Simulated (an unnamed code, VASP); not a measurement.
MoS2 in VASP and in the unnamed code

```
Mo S
1.0
     3.11462    0.00000    0.00000
    -1.55731    2.69734    0.00000
     0.00000    0.00000   13.40313
Mo S
2 4
Direct
  0.33333 0.66667 0.25000
  0.66667 0.33333 0.75000
  0.33333 0.66667 0.62599
  0.66667 0.33333 0.12599
  0.33333 0.66667 0.87401
  0.66667 0.33333 0.37401
```

Alike in both runs: task single point; functional PBEsol; k mesh 12 × 12 × 4; no spin polarisation.

|  | VASP | unnamed code |
| --- | --- | --- |
| version | VASP 6.6.1 | unnamed code |
| potentials or method | VASP PAW PBE potentials, release 64 (Mo_sv, S) | scalar-relativistic, plane waves, PAW |
| plane-wave cutoff (eV) | 520 | 420 |
| occupations | methfessel-paxton of order 1, width 0.167 eV | cold, width 0.2 eV |
| valence electrons in the cell | 52 | 52 |

|  | VASP | unnamed code | unnamed code less VASP |
| --- | --- | --- | --- |
| gap on the k mesh at the Fermi level (eV) | 1.16 | 1.15 | -0.003 |
| least direct gap on the mesh (eV) | 1.97 | 1.96 | -0.006 |
| pressure (GPa) | -7.0 | -7.0 | -0.01 |
| traceless stress, the component that is largest in VASP (GPa) | -8.59 | -8.58 | +0.007 |
| rms of the force components (eV/Å) | 0.748 | 0.750 | +0.0019 |

VASP's potentials were made for PBE, not for PBEsol. Atom by atom the forces differ by 0.002 eV/Å (rms over components).

Cost of the runs:

- unnamed code: 4.2 s of wall time on 2 threads of an AMD EPYC 7R43 (Zen 3), started by `dft run input.yaml --threads 2 --pin off --max-ram 4096MiB --backend cpu --events-out ev --progress --plain --runs-dir out`.

Each run was timed once on a host shared with other jobs, which can slow it. A time includes anything else that the run computed. The unnamed code was a development build.
